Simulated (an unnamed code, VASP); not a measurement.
Te2Mo in VASP and in the unnamed code

```
CELL_PARAMETERS angstrom
3.53688 0.00000 0.00000
-1.76844 3.06303 0.00000
0.00000 0.00000 17.93482
ATOMIC_POSITIONS crystal
Te 0.33333 0.66667 0.89087
Te 0.33333 0.66667 0.10913
Mo 0.00000 0.00000 0.00000
```

Alike in both runs: task single point; functional PBE; k mesh 9 × 9 × 2; occupations gaussian, width 0.02 eV; no spin polarisation.

|  | VASP | unnamed code |
| --- | --- | --- |
| version | VASP 6.6.1 | unnamed code |
| potentials or method | VASP PAW PBE potentials, release 64 (Te, Mo_sv) | scalar-relativistic, plane waves, PAW |
| plane-wave cutoff (eV) | 520 | 420 |
| valence electrons in the cell | 26 | 46 |

VASP gave:

| Property | Result |
| --- | --- |
| gap on the k mesh at the Fermi level (eV) | 0.96 |
| least direct gap on the mesh (eV) | 1.22 |
| rms of the force components (eV/Å) | 0.730 |

Question: What did the unnamed code give for the same quantities?

Answer: gap on the k mesh at the Fermi level (eV): 0.96; least direct gap on the mesh (eV): 1.22; rms of the force components (eV/Å): 0.733.

Atom by atom the forces differ by 0.003 eV/Å (rms over components). The functional is the same, so the differences come from potentials, cutoffs and numerics. VASP's potentials hold 26 valence electrons a cell and the unnamed code's 46, so a difference there can come from the potentials and not from the codes.

Spin-orbit coupling is off throughout.

Run times:

|  | VASP | unnamed code |
| --- | --- | --- |
| wall time | not given | 13 s |
| run on | 1 core | 1 thread |
| processor | Intel Xeon 6975P-C (Granite Rapids) | not recorded |
| launch command | `mpirun -np 1 vasp_std > vasp.out` | `dft run input.yaml --threads 1 --pin off --max-ram 1331MiB --backend cpu --events-out ev --progress --plain --runs-dir out` |

Each run was timed once on a shared host, so it is rough. A run may also have computed things that aren't shown. The unnamed code was a development build.
